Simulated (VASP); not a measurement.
A run of VASP 6.6.1:

The input INCAR:

```
SYSTEM = CdS
PREC = Accurate ; ENCUT = 500
EDIFF = 1E-6 ; ISMEAR = 0
SIGMA = 0.01 ; LREAL = .False.
LASPH = .True. ; NELM = 120
ALGO = Normal ; ISIF = 2
LWAVE = .False. ; LCHARG = .False.
GGA = PE ; NBANDS = 16
GGA_COMPAT = .False.
```

File KPOINTS:

```
regular mesh
0
Gamma
  8 8 8
  0 0 0
```

File POSCAR:

```
CdS
1.0
    0.0000000000      2.9633842149      2.9633842149
    2.9633842149      0.0000000000      2.9633842149
    2.9633842149      2.9633842149      0.0000000000
Cd S
1 1
Direct
    0.0000000000      0.0000000000      0.0000000000
    0.2500000000      0.2500000000      0.2500000000
```

Potentials or basis: VASP PAW PBE potentials, release 64 (Cd, S).

Command:

```console
$ cat potpaw_PBE.64/Cd/POTCAR potpaw_PBE.64/S/POTCAR > POTCAR
$ mpirun -np 1 vasp_std > vasp.out
```

Hardware: 1 thread of Intel Xeon 8481C, on a shared host.

Question: Estimate the wall time of this run.

Answer: It took 21 s on 1 thread of Intel Xeon 8481C (shared host), peak memory 0.18 GiB. Counts: scf iterations 14, k points 29.
